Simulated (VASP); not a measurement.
# MgZr2O3: relaxation of cell and atoms with PBE

Crystal: MgZr2O3.

```
CELL_PARAMETERS angstrom
4.05309 0.00000 0.00000
-2.02655 3.51008 0.00000
0.00000 0.00000 6.35368
ATOMIC_POSITIONS crystal
Mg 0.33333 0.66667 0.50000
Zr 0.66667 0.33333 0.00000
Zr 0.33333 0.66667 0.00000
O 0.00000 0.00000 0.50000
O 0.00000 0.00000 0.00000
O 0.66667 0.33333 0.50000
```

The cell was generated, and may not be a known phase.

```
Program                : VASP 6.6.1
Task                   : relaxation of cell and atoms
Functional             : PBE
Potentials or basis    : VASP PAW PBE potentials, release 64 (Mg, Zr_sv, O)
Cutoff                 : 600 eV
k mesh                 : 3 × 3 × 2
Occupations            : gaussian, width 0.15 eV
Spin                   : no spin polarisation
Dipole correction      : no
Further INCAR settings : ALGO = Normal; EDIFF = 1e-07; IBRION = 2; EDIFFG = -0.08; NSW = 36; ISIF = 3
```

```yaml
Relaxed_volume: 14.83 Å³/atom
Relaxed_cell: a = 4.249 Å, b = 4.249 Å, c = 5.689 Å, α = 90.00°, β = 90.00°, γ = 120.00°
Space_group_after_relaxing_to_0.1_Å: P-6m2 (No. 187)
Energy_gained_by_relaxing: 90.2 meV/atom
Ionic_steps: 6
Pressure_after_relaxing: -0.7 GPa
Band_gap_on_the_k_mesh: zero (bands 22 and 23 overlap by 0.30 eV)
```

Stress tensor (GPa, compression positive):
```
-0.63  0.00  0.00
 0.00 -0.63  0.00
 0.00  0.00 -0.74
```

The path:
| step | energy change (eV) | largest force (eV/Å) | pressure (GPa) | volume (Å³) |
| --- | --- | --- | --- | --- |
| 1 | 0.0000 | 0.0000 | 7.43 | 90.39 |
| 2 | -0.2970 | 0.0000 | -5.42 | 99.63 |
| 3 | -0.3386 | 0.0000 | -2.59 | 96.99 |
| 4 | -0.4294 | 0.0000 | -2.24 | 94.46 |
| 5 | -0.5328 | 0.0000 | 0.32 | 86.79 |
| 6 | -0.5414 | 0.0000 | -0.67 | 88.95 |

Final structure:
```
Mg Zr O
1.0
     4.24898    0.00000    0.00000
    -2.12449    3.67972    0.00000
     0.00000    0.00000    5.68914
Mg Zr O
1 2 3
Direct
  0.33333 0.66667 0.50000
  0.66667 0.33333 0.00000
  0.33333 0.66667 0.00000
  0.00000 0.00000 0.50000
  0.00000 0.00000 0.00000
  0.66667 0.33333 0.50000
```

Levels at points of the mesh, in eV from the Fermi level:
| k point | band 19 | band 20 | band 21 | band 22 | band 23 | band 24 | band 25 | band 26 |
| --- | --- | --- | --- | --- | --- | --- | --- | --- |
| (0.00, 0.00, 0.00) | -0.82 | -0.82 | -0.64 | -0.64 | -0.27 | 0.47 | 2.07 | 2.07 |
| (0.00, 0.00, 0.50) | -1.27 | -0.79 | 0.03 | 0.03 | 0.30 | 1.05 | 1.30 | 2.04 |

Wall time 5.2 min on 1 thread of Intel Xeon 8259CL, on a shared host, peak memory 0.24 GiB.

Caveat: the k points lie up to 0.57 Å⁻¹ apart in the final cell.
